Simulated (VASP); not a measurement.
# CaMn2Bi2 (P-3m1) in VASP: a series of runs

Runs on CaMn2Bi2. Level: PBE. Tasks: relaxation of shape and atoms at fixed volume, single point.

All numbers are computed with VASP 6.6.1; they aren't measurements. Logs are shortened: lines on timing, memory, paths and dates and some standing lists are left out, and cuts for length are marked.

## Step 1: The cell of the first run

The structure is trigonal, space group P-3m1 (No. 164). The conventional cell has a = 3.804 Å, b = 3.804 Å, c = 8.877 Å, α = 90.00°, β = 90.00°, γ = 120.00°. Within 4.2 Å of Ca (site symmetry -3m) lie 6 Bi at 3.20 Å and 6 Ca at 3.80 Å. Within 3.2 Å of Mn (site symmetry 3m) lie 3 Mn at 2.41 Å and 4 Bi at 2.61 to 2.72 Å. Within 3.4 Å of Bi (site symmetry 3m) lie 4 Mn at 2.61 to 2.72 Å and 3 Ca at 3.20 Å.

## Step 2: Relaxation of shape and atoms at fixed volume, PBE (22.24 Å³/atom)

File INCAR:

```
PREC     = Accurate       # precision mode
ENCUT    = 500            # plane-wave cutoff, eV
EDIFF    = 1E-7           # SCF threshold, eV
ISMEAR   = 0              # smearing method
SIGMA    = 0.05           # smearing width, eV
LREAL    = False          # projectors in reciprocal space
LASPH    = True           # aspherical terms in the spheres
NELM     = 120            # most SCF steps
ALGO     = Normal         # electronic algorithm
ISIF     = 4              # what is computed and relaxed
LWAVE    = False          # write WAVECAR
LCHARG   = False          # write CHGCAR
GGA      = PE             # functional
IBRION   = 2              # ionic algorithm
NSW      = 60             # ionic steps
EDIFFG   = -0.01          # ionic threshold
GGA_COMPAT= False        
NELMIN   = 4
```

File KPOINTS:

```
Automatic mesh
0
Gamma
  12 12 6
```

File POSCAR:

```
CaMn2Bi2
1.0
    3.8036757161      0.0000000000      0.0000000000
   -1.9018378580      3.2940797979      0.0000000000
    0.0000000000      0.0000000000      8.8769606266
Ca Mn Bi
1 2 2
Direct
    0.0000000000      0.0000000000      0.0000000000
    0.6666666667      0.3333333333      0.5564272645
    0.3333333333      0.6666666667      0.4435727355
    0.6666666667      0.3333333333      0.2624932126
    0.3333333333      0.6666666667      0.7375067874
```

Potentials or basis: VASP PAW PBE potentials, release 64 (Ca_sv, Mn_pv, Bi_d).

The run is started by

```sh
cat potpaw_PBE.64/Ca_sv/POTCAR potpaw_PBE.64/Mn_pv/POTCAR potpaw_PBE.64/Bi_d/POTCAR > POTCAR
mpirun -np 1 vasp_std > vasp.out
```

OUTCAR:

```text
PREC = Accurate
   ENCUT = 500
   EDIFF = 1E-7
   ISMEAR = 0
   LREAL = False
   LASPH = True
   NELM = 120
   ISIF = 4
   GGA = PE
   IBRION = 2
   NSW = 60
   EDIFFG = -0.01
   NELMIN = 4

 ion  position               nearest neighbor table
   1  0.000  0.000  0.000-   4 3.20   5 3.20   5 3.20   4 3.20   4 3.20   5 3.20
   2  0.667  0.333  0.556-   3 2.41   3 2.41   3 2.41   4 2.61   5 2.72   5 2.72   5 2.72
   3  0.333  0.667  0.444-   2 2.41   2 2.41   2 2.41   5 2.61   4 2.72   4 2.72   4 2.72
   4  0.667  0.333  0.262-   2 2.61   3 2.72   3 2.72   3 2.72   1 3.20   1 3.20   1 3.20
   5  0.333  0.667  0.738-   3 2.61   2 2.72   2 2.72   2 2.72   1 3.20   1 3.20   1 3.20

  LATTYP: Found a hexagonal cell.
 ALAT       =     3.8036757161
 C/A-ratio  =     2.3337848148

  Lattice vectors:

 A1 = (   3.8036757161,   0.0000000000,   0.0000000000)
 A2 = (  -1.9018378580,   3.2940797979,   0.0000000000)
 A3 = (   0.0000000000,   0.0000000000,   8.8769606266)

Analysis of symmetry for initial positions (statically):
=====================================================================
 Subroutine PRICEL returns:
 Original cell was already a primitive cell.

 Routine SETGRP: Setting up the symmetry group for a
 hexagonal supercell.

 Subroutine GETGRP returns: Found 12 space group operations
 (whereof 12 operations were pure point group operations)
 out of a pool of 24 trial point group operations.

The static configuration has the point symmetry D_3d.

Analysis of symmetry for dynamics (positions and initial velocities):
=====================================================================
 Subroutine PRICEL returns:
 Original cell was already a primitive cell.

 Routine SETGRP: Setting up the symmetry group for a
 hexagonal supercell.

 Subroutine GETGRP returns: Found 12 space group operations
 (whereof 12 operations were pure point group operations)
 out of a pool of 24 trial point group operations.

The dynamic configuration has the point symmetry D_3d.

 Subroutine INISYM returns: Found 12 space group operations
 (whereof 12 operations are pure point group operations),
 and found     1 'primitive' translations

----------------------------------------------------------------------------------------

                                     Primitive cell

  volume of cell :     111.2249

[... 101 lines left out ...]
   ISYM   =      2    0-nonsym 1-usesym 2-fastsym
   POTIM  = 0.5000    time-step for ionic-motion
   TEBEG  =    0.0;   TEEND  =   0.0 temperature during run
   PSTRESS=    0.0 pullay stress
   NELECT =      66.0000    total number of electrons
   NUPDOWN=      -1.0000    fix difference up-down
   EMIN   =  10.00;   EMAX   =-10.00  energy-range for DOS
   EFERMI =   0.00;   METHOD = LEGACY
   ISMEAR =     0;   SIGMA  =   0.05  broadening in eV -4-tet -1-fermi 0-gaus
   EFERMI_NEDOS =   21; number of points for ismear=-14 and -15
   IALGO  =     38    algorithm
   IMIX   =      4    mixing-type and parameters
     AMIX     =   0.40;   BMIX     =  1.00
     AMIX_MAG =   1.60;   BMIX_MAG =  1.00
  volume/ion in A,a.u.               =      22.24       150.12
  Fermi-wavevector in a.u.,A,eV,Ry     =   1.375695  2.599687 25.749528  1.892537
  Thomas-Fermi vector in A             =   2.501007
   LORBIT       =      0    0 simple, 1 ext, 2 COOP (PROOUT), +10 PAW based schemes
   GGA     = PE    functional components
   LHFCALC =     F    Hartree Fock is set to
   AEXX    =    0.0000 exact exchange contribution
   IVDW    =     0    specifies the selected vdW correction
   LEPSILON=     F    determine dielectric tensor
   LRPA    =     F    only Hartree local field effects (RPA)
 conjugate gradient relaxation of ions
 non-spin polarized calculation
 Gauss-broadening in eV      SIGMA  =   0.05
  energy-cutoff  :      500.00
  volume of cell :      111.22
 maximum number of plane-waves:      2848
   NGX = 13   NGY = 13   NGZ = 33

--------------------------------------- Ionic step        1  -------------------------------------------

 number of electron      65.9999987 magnetization

 Free energy of the ion-electron system (eV)
  ---------------------------------------------------
  ext. energy  EPLUGINS =         0.00000000
  ---------------------------------------------------
  free energy    TOTEN  =       -26.16458394 eV

  energy without entropy =      -26.15355897  energy(sigma->0) =      -26.15907146

------------------------ aborting loop because EDIFF is reached ----------------------------------------

  FORCE on cell =-STRESS in cart. coord.  units (eV):
  Direction    XX          YY          ZZ          XY          YZ          ZX
  --------------------------------------------------------------------------------------
  -------------------------------------------------------------------------------------
  Total        2.0504460      2.0504460      2.3856624      0.0000000      0.0000000      0.0000000
  in kB       29.5363637     29.5363637     34.3651044      0.0000000      0.0000000      0.0000000
  external PRESSURE =      31.1459439 kB  Pullay stress =       0.0000000 kB
[... 143 lines left out ...]
--------------------------------------- Ionic step        5  -------------------------------------------

 number of electron      65.9999986 magnetization

 Free energy of the ion-electron system (eV)
  ---------------------------------------------------
  ext. energy  EPLUGINS =         0.00000000
  ---------------------------------------------------
  free energy    TOTEN  =       -26.16660995 eV

  energy without entropy =      -26.15533757  energy(sigma->0) =      -26.16097376

 E-fermi :   7.4670     XC(G=0): -10.6937

 val. band max:        7.4661332372   @ k =   0.3333   0.0000   0.1667
 cond. band min:       7.4673703194   @ k =   0.4167   0.0000   0.3333
 fundamental gap:      0.0012370822
 Fermi energy:         7.4670280407

 k-point     1 :       0.0000    0.0000    0.0000
  band No.  band energies     occupation
      1     -40.4787      2.00000
      2     -40.4787      2.00000
      3     -40.3864      2.00000
      4     -40.3274      2.00000
      5     -40.2130      2.00000
      6     -40.2130      2.00000
[... 997 lines left out ...]
     38       9.1863      0.00000
     39       9.6485      0.00000

 [... further k-points ...]

------------------------ aborting loop because EDIFF is reached ----------------------------------------

  FORCE on cell =-STRESS in cart. coord.  units (eV):
  Direction    XX          YY          ZZ          XY          YZ          ZX
  --------------------------------------------------------------------------------------
  -------------------------------------------------------------------------------------
  Total        1.9634196      1.9634196      1.9528677      0.0000000     -0.0000000      0.0000000
  in kB       28.2827621     28.2827621     28.1307635      0.0000000     -0.0000000      0.0000000
  external PRESSURE =      28.2320959 kB  Pullay stress =       0.0000000 kB
[... 20 lines left out ...]
  FREE ENERGIE OF THE ION-ELECTRON SYSTEM (eV)
  ---------------------------------------------------
  free  energy   TOTEN  =       -26.1666099547 eV

  energy  without entropy=      -26.1553375652  energy(sigma->0) =      -26.16097376

 reached required accuracy - stopping structural energy minimisation
```

CONTCAR:

```text
CaMn2Bi2
   1.00000000000000
     3.7999368306885786    0.0000000000031223    0.0000000000000000
    -1.8999684152916343    3.2908418281502483   -0.0000000000000000
    -0.0000000000000000    0.0000000000000000    8.8944378997294180
  Ca              Mn              Bi
     1     2     2
Direct
     0.0000000000000000    0.0000000000000000    0.0000000000000000
     0.6666666667000030    0.3333333332999970    0.5567362269001047
     0.3333333332999970    0.6666666667000030    0.4432637730998953
     0.6666666667000030    0.3333333332999970    0.2613528817263359
     0.3333333332999970    0.6666666667000030    0.7386471182736640

  0.00000000E+00  0.00000000E+00  0.00000000E+00
  0.00000000E+00  0.00000000E+00  0.00000000E+00
  0.00000000E+00  0.00000000E+00  0.00000000E+00
  0.00000000E+00  0.00000000E+00  0.00000000E+00
  0.00000000E+00  0.00000000E+00  0.00000000E+00
```

It took 9.3 min on 1 thread of Intel Xeon 6975P-C (Granite Rapids), shared host; peak memory 0.51 GiB.

Results:

```
Free energy               : -26.1666 eV
Energy gained by relaxing : 0.4 meV/atom
Ionic steps               : 5
Pressure after relaxing   : 2.8 GPa
Band gap on the k mesh    : zero (bands 33 and 34 overlap by 0.44 eV)
```

Step by step:
```csv
step,energy change (eV),largest force (eV/Å),pressure (GPa),volume (Å³)
1,0.0000,0.1438,3.11,111.22
2,-0.0019,0.0336,2.86,111.22
3,-0.0019,0.0341,2.85,111.22
4,-0.0020,0.0116,2.84,111.22
5,-0.0020,0.0011,2.82,111.22
```

Final structure:
```
Ca Mn Bi
1.0
     3.79994    0.00000    0.00000
    -1.89997    3.29084    0.00000
     0.00000    0.00000    8.89444
Ca Mn Bi
1 2 2
Cartesian
  0.0000 0.0000 0.0000
  1.9000 1.0969 4.9519
  0.0000 2.1939 3.9426
  1.9000 1.0969 2.3246
  0.0000 2.1939 6.5699
```

Levels at points of the mesh, in eV from the Fermi level:
```tsv
k point	band 29	band 30	band 31	band 32	band 33	band 34	band 35	band 36	band 37	band 38
(0.00, 0.00, 0.00)	-1.50	-0.06	-0.06	0.12	0.29	0.29	0.41	1.61	1.61	2.93
(0.50, 0.00, 0.00)	-1.59	-1.44	-1.36	-0.77	-0.01	0.40	0.58	0.73	0.92	0.93
(0.00, 0.00, 0.50)	-1.20	-0.59	0.03	0.03	0.28	0.28	1.57	1.58	1.58	2.94
(0.50, 0.00, 0.50)	-1.59	-1.44	-1.13	-0.91	0.06	0.16	0.18	0.63	0.78	1.17
```

Caveat: spin-orbit coupling is left out, which moves the levels of the heavy elements; the run has no spin polarisation. Spin polarisation is off, so any magnetic state and its effect on volume and gap are missing.

## Step 3: Single point, PBE (24.10 Å³/atom)

This run uses another cell than the first one, of 24.10 Å³/atom.

File INCAR:

```
  ALGO = Normal
  EDIFF = 1E-6
  ENCUT = 500
  GGA = PE
  GGA_COMPAT = F
  ISIF = 2
  ISMEAR = 0
  LASPH = T
  LCHARG = T
  LELF = T
  LREAL = F
  LVHAR = T
  LWAVE = F
  NBANDS = 41
  NELM = 120
  PREC = Accurate
  SIGMA = 0.05
```

File KPOINTS:

```
k-points
0
Gamma
  12 12 6
```

File POSCAR:

```
CaMn2Bi2
1.0
    3.9056106328      0.0000000000      0.0000000000
   -1.9528053164      3.3823580253      0.0000000000
    0.0000000000      0.0000000000      9.1212735129
Ca Mn Bi
1 2 2
Direct
    0.0000000000      0.0000000000      0.0000000000
    0.6666666667      0.3333333333      0.5554515794
    0.3333333333      0.6666666667      0.4445484206
    0.6666666667      0.3333333333      0.2667803932
    0.3333333333      0.6666666667      0.7332196068
```

Potentials or basis: VASP PAW PBE potentials, release 64 (Ca_sv, Mn_pv, Bi_d).

The run is started by

```sh
cat potpaw_PBE.64/Ca_sv/POTCAR potpaw_PBE.64/Mn_pv/POTCAR potpaw_PBE.64/Bi_d/POTCAR > POTCAR
mpirun -np 1 vasp_std > vasp.out
```

Run time: 10 min. Hardware: 1 thread of AMD EPYC 9755, shared host; peak memory 0.5 GiB.

Results (log left out):

* Free energy: -26.1771 eV
* Pressure: -2.2 GPa
* Largest force: 0.012 eV/Å
* Band gap on the k mesh: zero (bands 33 and 34 overlap by 0.40 eV)

Forces in eV/Å, atoms in the order of the input:
```
Ca   0.000  0.000  0.000
Mn   0.000  0.000  0.012
Mn   0.000  0.000 -0.012
Bi   0.000  0.000  0.008
Bi   0.000  0.000 -0.008
```

Levels at points of the mesh, in eV from the Fermi level:
```
           k point  band 30  band 31  band 32  band 33  band 34  band 35  band 36  band 37
(0.00, 0.00, 0.00)    -0.07    -0.07     0.18     0.23     0.23     0.31     1.56     1.56
(0.50, 0.00, 0.00)    -1.36    -1.24    -0.72     0.03     0.32     0.55     0.64     0.86
(0.00, 0.00, 0.50)    -0.58     0.00     0.00     0.22     0.22     1.51     1.57     1.57
(0.50, 0.00, 0.50)    -1.36    -1.00    -0.83     0.08     0.16     0.18     0.59     0.73
```

Caveat: spin-orbit coupling is left out, which moves the levels of the heavy elements; the run has no spin polarisation. Spin polarisation is off, so any magnetic state and its effect on volume and gap are missing.

## Step 4: Single point, PBE (22.24 Å³/atom)

File INCAR:

```
SYSTEM = CaMn2Bi2
PREC = Accurate
ENCUT = 500
EDIFF = 1E-6
ISMEAR = 0
SIGMA = 0.05
LREAL = .FALSE.
LASPH = .TRUE.
NELM = 120
ALGO = Normal
ISIF = 2
LWAVE = .FALSE.
LCHARG = .FALSE.
GGA = PE
NBANDS = 41
GGA_COMPAT = .FALSE.
```

File KPOINTS:

```
regular mesh
0
G
  12 12 6
  0 0 0
```

File POSCAR:

```
CaMn2Bi2
1.0
    3.8030068768      0.0000000000      0.0000000000
   -1.9015034384      3.2935005661      0.0000000000
    0.0000000000      0.0000000000      8.8800833043
Ca Mn Bi
1 2 2
Direct
    0.0000000000      0.0000000000      0.0000000000
    0.6666666667      0.3333333333      0.5567563745
    0.3333333333      0.6666666667      0.4432436255
    0.6666666667      0.3333333333      0.2611243309
    0.3333333333      0.6666666667      0.7388756691
```

The run is started by

```sh
cat potpaw_PBE.64/Ca_sv/POTCAR potpaw_PBE.64/Mn_pv/POTCAR potpaw_PBE.64/Bi_d/POTCAR > POTCAR
mpirun -np 1 vasp_std > vasp.out
```

Wall time 14 min (1 thread of Oxide Virtual Turin-like, shared host); peak memory 0.47 GiB.

It converged, with:

* Free energy: -26.1666 eV
* Pressure: 2.8 GPa
* Largest force: 0.018 eV/Å
* Band gap on the k mesh: zero (bands 33 and 34 overlap by 0.44 eV)

Forces in eV/Å, atoms in the order of the input:
```
Ca   0.000  0.000  0.000
Mn   0.000  0.000  0.018
Mn   0.000  0.000 -0.018
Bi   0.000  0.000  0.013
Bi   0.000  0.000 -0.013
```

Levels at points of the mesh, in eV from the Fermi level:
| k point | band 29 | band 30 | band 31 | band 32 | band 33 | band 34 | band 35 | band 36 | band 37 | band 38 |
| --- | --- | --- | --- | --- | --- | --- | --- | --- | --- | --- |
| (0.00, 0.00, 0.00) | -1.49 | -0.06 | -0.06 | 0.13 | 0.28 | 0.28 | 0.42 | 1.60 | 1.60 | 2.92 |
| (0.50, 0.00, 0.00) | -1.58 | -1.44 | -1.36 | -0.77 | -0.01 | 0.39 | 0.58 | 0.73 | 0.93 | 0.93 |
| (0.00, 0.00, 0.50) | -1.19 | -0.59 | 0.03 | 0.03 | 0.27 | 0.27 | 1.57 | 1.57 | 1.59 | 2.93 |
| (0.50, 0.00, 0.50) | -1.59 | -1.44 | -1.13 | -0.91 | 0.06 | 0.17 | 0.18 | 0.63 | 0.78 | 1.17 |

Caveat: spin-orbit coupling is left out, which moves the levels of the heavy elements; the run has no spin polarisation. Spin polarisation is off, so any magnetic state and its effect on volume and gap are missing.

[end of part 1 of 2]
